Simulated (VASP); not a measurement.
# InP in VASP: notebook, part 2 of 2

VASP 6.6.1.

**4. Single point, PBE**

This run uses another cell than the first one.

INCAR

```
PREC = Accurate
ENCUT = 400
EDIFF = 1E-6
ISMEAR = 0
SIGMA = 0.02
LREAL = False
LASPH = True
NELM = 120
ALGO = Normal
ISIF = 2
LWAVE = False
LCHARG = False
LDIPOL = True
IDIPOL = 3
DIPOL = 0.5 0.5 0.500
GGA = PE
NBANDS = 16
GGA_COMPAT = False
NELMDL = -8
```

KPOINTS

```
Automatic mesh
0
Gamma
  9 9 1
```

POSCAR

```
InP
1.0
    4.0940000000      0.0000000000      0.0000000000
   -2.0470000000      3.5455080031      0.0000000000
    0.0000000000      0.0000000000     28.0000000000
In P
1 1
Direct
    0.3333333333      0.6666666667      0.5000000000
    0.6666666667      0.3333333333      0.5000000000
```

Potentials or basis: VASP PAW PBE potentials, release 64 (In_d, P).

Launch:

```
> cat potpaw_PBE.64/In_d/POTCAR potpaw_PBE.64/P/POTCAR > POTCAR
> mpirun -np 1 vasp_std > vasp.out
```

OUTCAR:

```text
PREC = Accurate
   ENCUT = 400
   EDIFF = 1E-6
   ISMEAR = 0
   LREAL = False
   LASPH = True
   NELM = 120
   ISIF = 2
   GGA = PE
   NELMDL = -8

 ion  position               nearest neighbor table
   1  0.333  0.667  0.500-   2 2.36   2 2.36   2 2.36
   2  0.667  0.333  0.500-   1 2.36   1 2.36   1 2.36

  LATTYP: Found a hexagonal cell.
 ALAT       =     4.0940000000
 C/A-ratio  =     6.8392769907

  Lattice vectors:

 A1 = (   4.0940000000,   0.0000000000,   0.0000000000)
 A2 = (  -2.0470000000,   3.5455080031,   0.0000000000)
 A3 = (   0.0000000000,   0.0000000000,  28.0000000000)

Analysis of symmetry for initial positions (statically):
=====================================================================
 Subroutine PRICEL returns:
 Original cell was already a primitive cell.

 Routine SETGRP: Setting up the symmetry group for a
 hexagonal supercell.

 Subroutine GETGRP returns: Found 12 space group operations
 (whereof 12 operations were pure point group operations)
 out of a pool of 24 trial point group operations.

The static configuration has the point symmetry D_3h.

Analysis of symmetry for dynamics (positions and initial velocities):
[... 154 lines left out ...]
 Fermi energy:        -3.7177565516

 k-point     1 :       0.0000    0.0000    0.0000
  band No.  band energies     occupation
      1     -18.3453      2.00000
      2     -18.1710      2.00000
      3     -18.1710      2.00000
      4     -17.9643      2.00000
      5     -17.9643      2.00000
      6     -14.4302      2.00000
[... 205 lines left out ...]
      3     -18.0637      2.00000
      4     -17.9995      2.00000
      5     -17.9858      2.00000
      6     -12.6899      2.00000
[... 8 lines left out ...]
     15       4.3090      0.00000
     16       4.3901      0.00000

------------------------ aborting loop because EDIFF is reached ----------------------------------------

 vacuum level on the upper side and lower side of the slab       (xc-potential included)        -0.009        -0.009

  FORCE on cell =-STRESS in cart. coord.  units (eV):
  Direction    XX          YY          ZZ          XY          YZ          ZX
  --------------------------------------------------------------------------------------
  -------------------------------------------------------------------------------------
  Total        3.6741229      3.6741229     -0.0182025      0.0000000      0.0000000     -0.0000000
  in kB       14.4837135     14.4837135     -0.0717560      0.0000000      0.0000000     -0.0000000
  external PRESSURE =       9.6318903 kB  Pullay stress =       0.0000000 kB

 VOLUME and BASIS-vectors are now :
 -----------------------------------------------------------------------------
  energy-cutoff  :      400.00
  volume of cell :      406.43
      direct lattice vectors                 reciprocal lattice vectors
     4.094000000  0.000000000  0.000000000     0.244259893  0.141023515  0.000000000
    -2.047000000  3.545508003  0.000000000     0.000000000  0.282047029  0.000000000
     0.000000000  0.000000000 28.000000000     0.000000000  0.000000000  0.035714286

 POSITION                                       TOTAL-FORCE (eV/Angst)
 -----------------------------------------------------------------------------------
     -0.00000      2.36367     14.00000         0.000000      0.000000      0.000000
      2.04700      1.18184     14.00000        -0.000000      0.000000      0.000000
 -----------------------------------------------------------------------------------
    total drift:                               -0.000001      0.000001     -0.000000

  FREE ENERGIE OF THE ION-ELECTRON SYSTEM (eV)
  ---------------------------------------------------
  free  energy   TOTEN  =        -7.3617324818 eV

  energy  without entropy=       -7.3617324818  energy(sigma->0) =       -7.36173248

 vacuum level on the upper side and lower side of the slab         1.228         1.228
```

OSZICAR:

```text
N       E                     dE             d eps       ncg     rms          rms(c)
DAV:   1     0.960106956569E+02    0.96011E+02   -0.59595E+03   472   0.623E+02
DAV:   2     0.837469998295E+00   -0.95173E+02   -0.92624E+02   472   0.192E+02
DAV:   3    -0.781919682379E+01   -0.86567E+01   -0.86089E+01   472   0.639E+01
[... 18 lines left out ...]
DAV:  22    -0.736171489912E+01   -0.18730E-04   -0.91595E-07   416   0.575E-03    0.215E-03
DAV:  23    -0.736172713008E+01   -0.12231E-04   -0.54027E-07   392   0.320E-03    0.172E-03
DAV:  24    -0.736172991726E+01   -0.27872E-05   -0.71022E-08   392   0.129E-03    0.187E-03
DAV:  25    -0.736173183410E+01   -0.19168E-05   -0.37121E-08   384   0.156E-03    0.528E-04
DAV:  26    -0.736173248182E+01   -0.64772E-06   -0.94259E-09   376   0.534E-04
   1 F= -.73617325E+01 E0= -.73617325E+01  d E =-.232466E-22
```

stdout:

```text
POSCAR found type information on POSCAR InP
 POSCAR found :  2 types and       2 ions
 scaLAPACK will be used
 LDA part: xc-table for (Slater+PW92), standard interpolation
 POSCAR, INCAR and KPOINTS ok, starting setup
 FFT: planning ... GRIDC
 FFT: planning ... GRID_SOFT
 FFT: planning ... GRID
 WAVECAR not read
 entering main loop
```

It took 96 s on 1 thread of Intel Xeon 8481C, shared host; peak memory 0.4 GiB.

What came out:

```
Free energy            : -7.3617 eV
Band gap on the k mesh : 1.22 eV (least direct gap 1.61 eV)
```

Levels at points of the mesh, in eV from the valence-band top:
| k point | band 5 | band 6 | band 7 | band 8 | band 9 | band 10 | band 11 | band 12 | band 13 | band 14 |
| --- | --- | --- | --- | --- | --- | --- | --- | --- | --- | --- |
| (0.00, 0.00, 0.00) | -14.11 | -10.58 | -1.98 | -0.39 | -0.39 | 1.22 | 4.20 | 4.67 | 4.89 | 4.89 |

Caveat: spin-orbit coupling is left out, which moves the levels of the heavy elements.

**5. The runs side by side**

```tsv
cell	gap on the mesh (eV)
a = 4.366, b = 4.366, c = 28.000 Å, angles 90.0, 90.0, 120.0°, 2 atoms	none
a = 3.959, b = 3.959, c = 28.000 Å, angles 90.0, 90.0, 120.0°, 2 atoms	1.97
a = 4.094, b = 4.094, c = 28.000 Å, angles 90.0, 90.0, 120.0°, 2 atoms	1.22
```

Alike in all rows: task single point; level PBE; potentials or basis VASP PAW PBE potentials, release 64 (In_d, P); no spin polarisation; k mesh 9 × 9 × 1; cutoff (eV) 400; smearing gaussian 0.02 eV.

Caveats: spin-orbit coupling is left out, which moves the levels of the heavy elements.

Total energies depend on the potentials used, so only differences within one code and one set of settings carry meaning.
